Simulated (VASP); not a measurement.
# SrIrO3 (Pm-3m) in VASP: a series of runs

Runs on SrIrO3. Level: LDA. Tasks: single point.

All numbers are computed with VASP 6.6.1; they aren't measurements. Logs are shortened: lines on timing, memory, paths and dates and some standing lists are left out, and cuts for length are marked.

**1. The cell of the first run**

Symmetry: Pm-3m, No. 221, cubic system. Conventional cell: a = 3.910 Å, b = 3.910 Å, c = 3.910 Å, α = 90.00°, β = 90.00°, γ = 90.00°. Within 3.6 Å of Sr (site symmetry m-3m) lie 12 O at 2.76 Å and 8 Ir at 3.39 Å. Ir (site symmetry m-3m) has 6 O at 1.95 Å within 2.6 Å. Within 2.6 Å of O (site symmetry 4/mmm) lie 2 Ir at 1.95 Å.

**2. Single point, LDA**

INCAR reads:

```
PREC = Accurate
ENCUT = 600
EDIFF = 1E-6
ISMEAR = -1
SIGMA = 0.15
LREAL = False
LASPH = True
NELM = 120
ALGO = Normal
ISIF = 2
LWAVE = False
LCHARG = False
NBANDS = 26
GGA_COMPAT = False
```

KPOINTS reads:

```
regular mesh
0
Gamma
  7 7 7
```

POSCAR reads:

```
SrIrO3
1.0
    3.9098618394      0.0000000000      0.0000000000
    0.0000000000      3.9098618394      0.0000000000
    0.0000000000      0.0000000000      3.9098618394
Sr Ir O
1 1 3
Direct
    0.0000000000      0.0000000000      0.0000000000
    0.5000000000      0.5000000000      0.5000000000
    0.5000000000      0.5000000000      0.0000000000
    0.5000000000      0.0000000000      0.5000000000
    0.0000000000      0.5000000000      0.5000000000
```

Potentials or basis: VASP PAW LDA potentials, release 64 (Sr_sv, Ir, O).

Launch:

```console
$ cat potpaw_LDA.64/Sr_sv/POTCAR potpaw_LDA.64/Ir/POTCAR potpaw_LDA.64/O/POTCAR > POTCAR
$ mpirun -np 1 vasp_std > vasp.out
```

OUTCAR:

```text
PREC = Accurate
   ENCUT = 600
   EDIFF = 1E-6
   ISMEAR = -1
   LREAL = False
   LASPH = True
   NELM = 120
   ISIF = 2

 ion  position               nearest neighbor table
   1  0.000  0.000  0.000-   3 2.76   4 2.76   5 2.76   4 2.76   5 2.76   3 2.76   5 2.76   5 2.76
                             3 2.76   4 2.76   4 2.76   3 2.76   2 3.39   2 3.39   2 3.39   2 3.39
   2  0.500  0.500  0.500-   3 1.95   4 1.95   5 1.95   3 1.95   4 1.95   5 1.95   1 3.39   1 3.39
                             1 3.39   1 3.39   1 3.39   1 3.39   1 3.39   1 3.39
   3  0.500  0.500  0.000-   2 1.95   2 1.95   1 2.76   1 2.76   1 2.76   1 2.76
   4  0.500  0.000  0.500-   2 1.95   2 1.95   1 2.76   1 2.76   1 2.76   1 2.76
   5  0.000  0.500  0.500-   2 1.95   2 1.95   1 2.76   1 2.76   1 2.76   1 2.76

  LATTYP: Found a simple cubic cell.
 ALAT       =     3.9098618394

  Lattice vectors:

 A1 = (   3.9098618394,   0.0000000000,   0.0000000000)
 A2 = (   0.0000000000,   3.9098618394,   0.0000000000)
 A3 = (   0.0000000000,   0.0000000000,   3.9098618394)

Analysis of symmetry for initial positions (statically):
=====================================================================
 Subroutine PRICEL returns:
 Original cell was already a primitive cell.

 Routine SETGRP: Setting up the symmetry group for a
 simple cubic supercell.

 Subroutine GETGRP returns: Found 48 space group operations
 (whereof 48 operations were pure point group operations)
 out of a pool of 48 trial point group operations.

The static configuration has the point symmetry O_h .

Analysis of symmetry for dynamics (positions and initial velocities):
=====================================================================
 Subroutine PRICEL returns:
 Original cell was already a primitive cell.

 Routine SETGRP: Setting up the symmetry group for a
 simple cubic supercell.

 Subroutine GETGRP returns: Found 48 space group operations
 (whereof 48 operations were pure point group operations)
 out of a pool of 48 trial point group operations.

The dynamic configuration has the point symmetry O_h .

 Subroutine INISYM returns: Found 48 space group operations
 (whereof 48 operations are pure point group operations),
 and found     1 'primitive' translations

----------------------------------------------------------------------------------------

                                     Primitive cell

  volume of cell :      59.7701

  direct lattice vectors                    reciprocal lattice vectors
     3.909861839  0.000000000  0.000000000     0.255763513  0.000000000  0.000000000
     0.000000000  3.909861839  0.000000000     0.000000000  0.255763513  0.000000000
     0.000000000  0.000000000  3.909861839     0.000000000  0.000000000  0.255763513

  length of vectors
     3.909861839  3.909861839  3.909861839     0.255763513  0.255763513  0.255763513

  position of ions in fractional coordinates (direct lattice)
     0.000000000  0.000000000  0.000000000
     0.500000000  0.500000000  0.500000000
     0.500000000  0.500000000  0.000000000
     0.500000000  0.000000000  0.500000000
     0.000000000  0.500000000  0.500000000

  ion indices of the primitive-cell ions
   primitive index   ion index
                 1           1
                 2           2
                 3           3
                 4           4
                 5           5

----------------------------------------------------------------------------------------

 KPOINTS: regular mesh

Automatic generation of k-mesh.
 Grid dimensions read from file:
 generate k-points for:    7    7    7

 Generating k-lattice:

  Cartesian coordinates                     Fractional coordinates (reciprocal lattice)
     0.036537645  0.000000000  0.000000000     0.142857143  0.000000000  0.000000000
     0.000000000  0.036537645  0.000000000     0.000000000  0.142857143  0.000000000
     0.000000000  0.000000000  0.036537645     0.000000000  0.000000000  0.142857143

  Length of vectors
     0.036537645  0.036537645  0.036537645

  Shift w.r.t. Gamma in fractional coordinates (k-lattice)
     0.000000000  0.000000000  0.000000000

 Subroutine IBZKPT returns following result:
 ===========================================

 Found     20 irreducible k-points:

 Following reciprocal coordinates:
            Coordinates               Weight
  0.000000  0.000000  0.000000      1.000000
  0.142857  0.000000  0.000000      6.000000
  0.285714  0.000000  0.000000      6.000000
  0.428571  0.000000  0.000000      6.000000
  0.142857  0.142857  0.000000     12.000000
  0.285714  0.142857  0.000000     24.000000
[... 12 lines left out ...]
  0.428571  0.428571  0.285714     24.000000
  0.428571  0.428571  0.428571      8.000000
   k-points           NKPTS =     20   k-points in BZ     NKDIM =     20   number of bands    NBANDS=     26
   number of dos      NEDOS =    301   number of ions     NIONS =      5
   total plane-waves  NPLWV =  32768
   dimension x,y,z NGX =    32 NGY =   32 NGZ =   32
   dimension x,y,z NGXF=    64 NGYF=   64 NGZF=   64
   ions per type =               1   1   3
   NGX,Y,Z   is equivalent  to a cutoff of  13.61, 13.61, 13.61 a.u.
   NGXF,Y,Z  is equivalent  to a cutoff of  27.21, 27.21, 27.21 a.u.
 SYSTEM =  unknown system
   PREC   = accura    normal or accurate (medium, high low for compatibility)
   ISTART =      0    job   : 0-new  1-cont  2-samecut
   ICHARG =      2    charge: 1-file 2-atom 10-const
   ISPIN  =      1    spin polarized calculation?
   LNONCOLLINEAR =      F non collinear calculations
   LSORBIT =      F    spin-orbit coupling
   LASPH  =      T    aspherical Exc in radial PAW
   ENCUT  =  600.0 eV  44.10 Ry    6.64 a.u.   7.81  7.81  7.81*2*pi/ulx,y,z
   NELM   =    120;   NELMIN=  2; NELMDL= -5     # of ELM steps
   EDIFF  = 0.1E-05   stopping-criterion for ELM
   LREAL  =      F    real-space projection
   EDIFFG = 0.1E-04   stopping-criterion for IOM
   NSW    =      0    number of steps for IOM
   IBRION =     -1    ionic relax: 0-MD 1-quasi-New 2-CG
   NFREE  =      0    steps in history (QN), initial steepest desc. (CG)
   ISIF   =      2    stress and relaxation
   ISYM   =      2    0-nonsym 1-usesym 2-fastsym
   POTIM  = 0.5000    time-step for ionic-motion
   TEBEG  =    0.0;   TEEND  =   0.0 temperature during run
   PSTRESS=    0.0 pullay stress
   NELECT =      37.0000    total number of electrons
   NUPDOWN=      -1.0000    fix difference up-down
   EMIN   =  10.00;   EMAX   =-10.00  energy-range for DOS
   EFERMI =   0.00;   METHOD = LEGACY
   ISMEAR =    -1;   SIGMA  =   0.15  broadening in eV -4-tet -1-fermi 0-gaus
   EFERMI_NEDOS =   21; number of points for ismear=-14 and -15
   IALGO  =     38    algorithm
   IMIX   =      4    mixing-type and parameters
     AMIX     =   0.40;   BMIX     =  1.00
     AMIX_MAG =   1.60;   BMIX_MAG =  1.00
  volume/ion in A,a.u.               =      11.95        80.67
  Fermi-wavevector in a.u.,A,eV,Ry     =   1.395235  2.636612 26.486195  1.946680
  Thomas-Fermi vector in A             =   2.518706
   LORBIT       =      0    0 simple, 1 ext, 2 COOP (PROOUT), +10 PAW based schemes
   GGA     = CA    functional components
   LHFCALC =     F    Hartree Fock is set to
   AEXX    =    0.0000 exact exchange contribution
   IVDW    =     0    specifies the selected vdW correction
   LEPSILON=     F    determine dielectric tensor
   LRPA    =     F    only Hartree local field effects (RPA)
 non-spin polarized calculation
  energy-cutoff  :      600.00
  volume of cell :       59.77
 maximum number of plane-waves:      2009
 NGX is ok and might be reduce to    32

 number of electron      36.9999974 magnetization

 Free energy of the ion-electron system (eV)
  ---------------------------------------------------
  ext. energy  EPLUGINS =         0.00000000
  ---------------------------------------------------
  free energy    TOTEN  =       -37.51071993 eV

  energy without entropy =      -37.25992186  energy(sigma->0) =      -37.38532089

 E-fermi :   5.8385     XC(G=0): -12.0852

 val. band max:        5.8109339326   @ k =   0.4286   0.2857   0.2857
 cond. band min:       5.8944329022   @ k =   0.4286   0.2857   0.2857
 fundamental gap:      0.0834989696
 Fermi energy:         5.8384882620

 k-point     1 :       0.0000    0.0000    0.0000
  band No.  band energies     occupation
      1     -28.5594      2.00000
      2     -14.2873      2.00000
      3     -13.2065      2.00000
      4     -13.2064      2.00000
      5     -10.6712      2.00000
      6     -10.6712      2.00000
[... 18 lines left out ...]
     25      12.2421      0.00000
     26      12.2421      0.00000

 k-point     2 :       0.1429    0.0000    0.0000
  band No.  band energies     occupation
      1     -28.5546      2.00000
      2     -14.2670      2.00000
      3     -13.1994      2.00000
      4     -13.1697      2.00000
      5     -10.6618      2.00000
      6     -10.6618      2.00000
[... 18 lines left out ...]
     25      12.1497      0.00000
     26      12.4289      0.00000

 k-point     3 :       0.2857    0.0000    0.0000
  band No.  band energies     occupation
      1     -28.5436      2.00000
      2     -14.2889      2.00000
      3     -13.1832      2.00000
      4     -12.9691      2.00000
      5     -10.6407      2.00000
      6     -10.6407      2.00000
[... 18 lines left out ...]
     25      11.9462      0.00000
     26      12.8215      0.00000

 k-point     4 :       0.4286    0.0000    0.0000
  band No.  band energies     occupation
      1     -28.5347      2.00000
      2     -14.3514      2.00000
      3     -13.1701      2.00000
      4     -12.7071      2.00000
      5     -10.6235      2.00000
      6     -10.6235      2.00000
[... 18 lines left out ...]
     25      13.0935      0.00000
     26      13.1339      0.00000
[... 380 lines left out ...]
      1     -28.5095      2.00000
      2     -13.4727      2.00000
      3     -12.8705      2.00000
      4     -12.8572      2.00000
      5     -10.8167      2.00000
      6     -10.6135      2.00000
[... 18 lines left out ...]
     25      12.4241      0.00000
     26      13.2113      0.00000

 k-point    19 :       0.4286    0.4286    0.2857
  band No.  band energies     occupation
      1     -28.5026      2.00000
      2     -13.1613      2.00000
      3     -12.8251      2.00000
      4     -12.7913      2.00000
      5     -10.8369      2.00000
      6     -10.7053      2.00000
[... 18 lines left out ...]
     25      12.7266      0.00000
     26      13.5363      0.00000

 k-point    20 :       0.4286    0.4286    0.4286
  band No.  band energies     occupation
      1     -28.4959      2.00000
      2     -12.8177      2.00000
      3     -12.6796      2.00000
      4     -12.6796      2.00000
      5     -10.9172      2.00000
      6     -10.9172      2.00000
[... 18 lines left out ...]
     25      13.4045      0.00000
     26      13.4054      0.00000

------------------------ aborting loop because EDIFF is reached ----------------------------------------

  FORCE on cell =-STRESS in cart. coord.  units (eV):
  Direction    XX          YY          ZZ          XY          YZ          ZX
  --------------------------------------------------------------------------------------
  -------------------------------------------------------------------------------------
  Total        0.8049480      0.8049480      0.8049480     -0.0000000     -0.0000000      0.0000000
  in kB       21.5771540     21.5771540     21.5771540     -0.0000000     -0.0000000      0.0000000
  external PRESSURE =      21.5771540 kB  Pullay stress =       0.0000000 kB

 VOLUME and BASIS-vectors are now :
 -----------------------------------------------------------------------------
  energy-cutoff  :      600.00
  volume of cell :       59.77
      direct lattice vectors                 reciprocal lattice vectors
     3.909861839  0.000000000  0.000000000     0.255763513  0.000000000  0.000000000
     0.000000000  3.909861839  0.000000000     0.000000000  0.255763513  0.000000000
     0.000000000  0.000000000  3.909861839     0.000000000  0.000000000  0.255763513

 POSITION                                       TOTAL-FORCE (eV/Angst)
 -----------------------------------------------------------------------------------
      0.00000      0.00000      0.00000         0.000000      0.000000      0.000000
      1.95493      1.95493      1.95493         0.000000      0.000000      0.000000
      1.95493      1.95493      0.00000         0.000000      0.000000      0.000000
      1.95493      0.00000      1.95493         0.000000      0.000000      0.000000
      0.00000      1.95493      1.95493         0.000000      0.000000      0.000000
 -----------------------------------------------------------------------------------
    total drift:                                0.000000     -0.000000     -0.000000

  FREE ENERGIE OF THE ION-ELECTRON SYSTEM (eV)
  ---------------------------------------------------
  free  energy   TOTEN  =       -37.5107199268 eV

  energy  without entropy=      -37.2599218617  energy(sigma->0) =      -37.38532089
```

Wall time 22 s (1 thread of Intel Xeon 8481C, shared host); peak memory 0.18 GiB.

What came out:

* Free energy: -37.5107 eV
* Pressure: 2.2 GPa
* Band gap on the k mesh: zero (an odd number of electrons rules out a gap without spin polarisation)

Caveat: spin-orbit coupling is left out, which moves the levels of the heavy elements; an odd number of electrons without spin polarisation forces a metal; a magnetic or distorted state may lie lower.

**3. Single point, LDA**

INCAR is that of step 2.

KPOINTS reads:

```
Automatic mesh
0
Gamma
  5 5 5
```

POSCAR is that of step 2.

Potentials or basis: VASP PAW LDA potentials, release 64 (Sr_sv, Ir, O).

Launch:

```console
$ cat potpaw_LDA.64/Sr_sv/POTCAR potpaw_LDA.64/Ir/POTCAR potpaw_LDA.64/O/POTCAR > POTCAR
$ mpirun -np 1 vasp_std > vasp.out
```

Run time: 10 s. Hardware: 1 thread of Intel Xeon (Emerald Rapids), shared host; peak memory 0.17 GiB.

It converged, with:

```yaml
Free_energy: -37.4945 eV
Pressure: 2.6 GPa
Band_gap_on_the_k_mesh: zero (an odd number of electrons rules out a gap without spin polarisation)
```

Levels at points of the mesh, in eV from the Fermi level:
```
           k point  band 17  band 18  band 19  band 20  band 21  band 22
(0.00, 0.00, 0.00)    -2.97    -2.97    -2.97    -0.26    -0.26     3.27
```

Caveat: spin-orbit coupling is left out, which moves the levels of the heavy elements; an odd number of electrons without spin polarisation forces a metal; a magnetic or distorted state may lie lower.

The gap in the log of VASP goes by the Fermi energy; the results here count the filled bands.